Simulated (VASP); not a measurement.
Write the native input for VASP 6.6.1 that does the following.

```
Task                   : single point
Functional             : PBEsol
Dispersion             : D3(BJ)
Potentials or basis    : VASP PAW PBE potentials, release 64 (Se, W_sv)
Cutoff                 : 400 eV
k mesh                 : 12 × 12 × 1
Occupations            : gaussian, width 0.04 eV
Spin                   : no spin polarisation
Dipole correction      : yes
Further INCAR settings : ALGO = Normal; EDIFF = 1e-06; NBANDS = 20; NELMDL = -8
```

The structure of WSe2 lies in POSCAR:

```
WSe2
1.0
    3.2404358122      0.0000000000      0.0000000000
   -1.6202179061      2.8062997327      0.0000000000
    0.0000000000      0.0000000000     25.1902564754
Se W
2 1
Direct
    0.6666666667      0.3333333333      0.5729573180
    0.6666666667      0.3333333333      0.7072214517
    0.3333333333      0.6666666667      0.6405865088
```

The input as run:

INCAR

```
ALGO = Normal
DIPOL = 0.5 0.5 0.640
EDIFF = 1E-6
ENCUT = 400
GGA = PS
GGA_COMPAT = F
IDIPOL = 3
ISIF = 2
ISMEAR = 0
IVDW = 12
LASPH = T
LCHARG = T
LDIPOL = T
LELF = T
LREAL = F
LVACPOTAV = T
LVHAR = T
LWAVE = F
NBANDS = 20
NELM = 120
NELMDL = -8
PREC = Accurate
SIGMA = 0.04
```

KPOINTS

```
k-points
0
Gamma
  12 12 1
```

Potentials or basis: VASP PAW PBE potentials, release 64 (Se, W_sv).

Run with:

```sh
$ cat potpaw_PBE.64/Se/POTCAR potpaw_PBE.64/W_sv/POTCAR > POTCAR
$ mpirun -np 1 vasp_std > vasp.out
```

Results of the run:

- Largest force: 0.374 eV/Å
- Band gap on the k mesh: 1.61 eV (least direct gap 1.83 eV)
- Dispersion energy per atom: -0.292 eV

Caveat: the PAW data sets were made with another functional, which shifts forces and pressure a little; spin-orbit coupling is left out, which moves the levels of the heavy elements.

Run time: 2.7 min on 1 thread of Intel Xeon 8481C, on a shared host, peak memory 0.33 GiB.
